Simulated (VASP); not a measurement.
Crystal: KBr.

```xyz
4
Lattice="4.5825 0.0000 0.0000 -2.2913 3.9686 0.0000 0.0000 0.0000 7.4695" Properties=species:S:1:pos:R:3 pbc="T T T"
K     0.0000    0.0000    0.0000
K     0.0000    0.0000    3.7348
Br    0.0000    2.6457    1.8674
Br    2.2913    1.3229    5.6021
```

| Quantity | Value |
| --- | --- |
| Program | VASP 6.6.1 |
| Task | relaxation of cell and atoms |
| Functional | PBEsol |
| Potentials or basis | VASP PAW PBE potentials, release 64 (K_sv, Br) |
| Cutoff | 600 eV |
| k mesh | 6 × 6 × 4 |
| Occupations | fermi-dirac, width 0.03 eV |
| Spin | no spin polarisation |

At the start: pressure 0.8 GPa; volume 33.96 Å³/atom.

Question: Where does the relaxation end?

Answer: Over 8 steps the energy falls by 11.2 meV/atom and the volume is 35.36 Å³/atom (+4.1 %); space group P6_3/mmc (No. 194, to 0.1 Å) before and after.

The path:
```tsv
step	energy change (eV)	largest force (eV/Å)	pressure (GPa)	volume (Å³)
1	0.0000	0.0000	0.75	135.84
2	-0.0213	0.0000	0.34	138.98
3	-0.0294	0.0000	-0.61	148.07
4	-0.0349	0.0000	-0.29	144.61
5	-0.0405	0.0000	-0.21	143.69
6	-0.0448	0.0000	-0.07	142.04
7	-0.0448	0.0000	-0.05	141.87
8	-0.0449	0.0000	-0.01	141.45
```

Final structure:
```
CELL_PARAMETERS angstrom
4.52671 0.00000 0.00000
-2.26336 3.92025 0.00000
0.00000 0.00000 7.97099
ATOMIC_POSITIONS crystal
K 0.00000 0.00000 0.00000
K 0.00000 0.00000 0.50000
Br 0.33333 0.66667 0.25000
Br 0.66667 0.33333 0.75000
```

Caveat: the PAW data sets were made with another functional, which shifts forces and pressure a little.

Timing: the PBEsol cell relaxation behind this (4 atoms in its input) took 8 min of wall time on one MPI rank of Intel Xeon Platinum 8259CL (Skylake/Cascade Lake). The command was `mpirun -np 1 vasp_std > vasp.out`. The host was shared with other jobs, which can slow a run.
